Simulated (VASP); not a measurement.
Input of a VASP 6.6.1 run:

Contents of INCAR:

```
ALGO     = Normal         # electronic algorithm
EDIFF    = 1E-6           # SCF threshold, eV
ENCUT    = 500            # plane-wave cutoff, eV
GGA      = PE             # functional
GGA_COMPAT= F            
ISIF     = 2              # what is computed and relaxed
ISMEAR   = 0              # smearing method
LASPH    = T              # aspherical terms in the spheres
LCHARG   = F              # write CHGCAR
LREAL    = F              # projectors in reciprocal space
LWAVE    = F              # write WAVECAR
NBANDS   = 42             # bands
NELM     = 120            # most SCF steps
PREC     = Accurate       # precision mode
SIGMA    = 0.2            # smearing width, eV
```

Contents of KPOINTS:

```
k-points
0
Gamma
  4 4 3
```

The input POSCAR:

```
Al3Ru4
1.0
    4.9237068794     -0.0000000027      0.0000000000
   -2.4618534374      4.2640552398      0.0000000000
    0.0000000000      0.0000000000      4.7456493184
Al Ru
3 4
Direct
    0.0000000000      0.5000000000      0.0000000000
    0.5000000000      0.0000000000      0.0000000000
    0.5000000000      0.5000000000      0.0000000000
    0.0000000000      0.0000000000      0.2596777603
    0.0000000000      0.0000000000      0.7403222397
    0.3333333333      0.6666666667      0.5000000000
    0.6666666667      0.3333333333      0.5000000000
```

Potentials or basis: VASP PAW PBE potentials, release 64 (Al, Ru_pv).

Launch:

```console
$ cat potpaw_PBE.64/Al/POTCAR potpaw_PBE.64/Ru_pv/POTCAR > POTCAR
$ mpirun -np 1 vasp_std > vasp.out
```

(1) Predict the band gap on the k mesh.

(2) Predict the pressure.

Results:

(1) zero (an odd number of electrons rules out a gap without spin polarisation).

(2) -0.2 GPa.

Caveat: the k points lie up to 0.44 Å⁻¹ apart, too coarse for converged energies and pressures of a metal.

Time and hardware: the PBE single point behind this (7 atoms in its input) took 32 s of wall time on one MPI rank of Intel Xeon (Emerald Rapids). The host was shared with other jobs, which can slow a run.
